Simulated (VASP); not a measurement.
Set up this calculation in VASP 6.6.1, as the native input.

* Task: single point
* Functional: LDA
* Potentials or basis: VASP PAW LDA potentials, release 64 (S, H, Rb_sv)
* Cutoff: 500 eV
* k mesh: 4 × 4 × 4
* Occupations: gaussian, width 0.05 eV
* Spin: no spin polarisation
* Dipole correction: no
* Further INCAR settings: ALGO = Normal; EDIFF = 1e-06; NBANDS = 25

The structure of Rb3HS lies in POSCAR:

```
Rb3HS
1.0
    5.7400000000      0.0000000000      0.0000000000
    0.0000000000      5.7400000000      0.0000000000
    0.0000000000      0.0000000000      5.7400000000
S H Rb
1 1 3
Direct
    0.0000000000      0.0000000000      0.0000000000
    0.5000000000      0.5000000000      0.5000000000
    0.5000000000      0.5000000000      0.0000000000
    0.5000000000      0.0000000000      0.5000000000
    0.0000000000      0.5000000000      0.5000000000
```

The input as run:

INCAR

```
SYSTEM = Rb3HS
ALGO = Normal
EDIFF = 1E-6
ENCUT = 500
GGA_COMPAT = .False.
ISIF = 2
ISMEAR = 0
LASPH = .True.
LCHARG = .True.
LELF = .True.
LREAL = .False.
LVHAR = .True.
LWAVE = .False.
NBANDS = 25
NELM = 120
PREC = Accurate
SIGMA = 0.05
```

KPOINTS

```
k-points
0
Gamma
  4 4 4
  0 0 0
```

Potentials or basis: VASP PAW LDA potentials, release 64 (S, H, Rb_sv).

Run with:

```sh
$ cat potpaw_LDA.64/S/POTCAR potpaw_LDA.64/H/POTCAR potpaw_LDA.64/Rb_sv/POTCAR > POTCAR
$ mpirun -np 1 vasp_std > vasp.out
```

Results of the run:

| Quantity | Value |
| --- | --- |
| Pressure | -3.2 GPa |
| Band gap on the k mesh | 1.74 eV |

Caveat: the cell stands under tension.

Wall time 56 s on 1 thread of Intel(R) Xeon(R) Processor (Emerald Rapids), with other jobs on the host, peak memory 0.22 GiB.
